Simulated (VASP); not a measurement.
Set up this calculation in VASP 6.6.1, as the native input.

| Quantity | Value |
| --- | --- |
| Task | single point |
| Functional | PBE |
| Dispersion | D3(BJ) |
| Potentials or basis | VASP PAW PBE potentials, release 64 (Sn_d, S) |
| Cutoff | 500 eV |
| k mesh | 6 × 6 × 4 |
| Occupations | gaussian, width 0.02 eV |
| Spin | no spin polarisation |
| Dipole correction | no |
| Further INCAR settings | ALGO = Normal; EDIFF = 1e-06; NBANDS = 20 |

The structure of SnS2 lies in POSCAR:

```
SnS2
1.0
    3.6686266260      0.0000000000      0.0000000000
   -1.8343133130      3.1771238551      0.0000000000
    0.0000000000      0.0000000000      5.8096313440
Sn S
1 2
Direct
    0.0000000000      0.0000000000      0.0000000000
    0.3333333333      0.6666666667      0.2544694052
    0.6666666667      0.3333333333      0.7455305948
```

The input as run:

INCAR

```
SYSTEM = SnS2
PREC = Accurate
ENCUT = 500
EDIFF = 1E-6
ISMEAR = 0
SIGMA = 0.02
LREAL = .False.
LASPH = .True.
NELM = 120
ALGO = Normal
ISIF = 2
LWAVE = .False.
LCHARG = .False.
GGA = PE
IVDW = 12
NBANDS = 20
GGA_COMPAT = .False.
```

KPOINTS

```
Automatic mesh
0
Gamma
  6 6 4
  0 0 0
```

Potentials or basis: VASP PAW PBE potentials, release 64 (Sn_d, S).

The run is started by

```bash
$ cat potpaw_PBE.64/Sn_d/POTCAR potpaw_PBE.64/S/POTCAR > POTCAR
$ mpirun -np 1 vasp_std > vasp.out
```

It gave:

- Pressure: -0.1 GPa
- Largest force: 0.010 eV/Å
- Band gap on the k mesh: 1.34 eV (least direct gap 1.74 eV)
- Dispersion energy per atom: -0.328 eV

Caveat: spin-orbit coupling is left out, which moves the levels of the heavy elements.

Wall time 21 s on 1 thread of AMD EPYC 7R13 Processor (Zen 3), with other jobs on the host, peak memory 0.16 GiB.
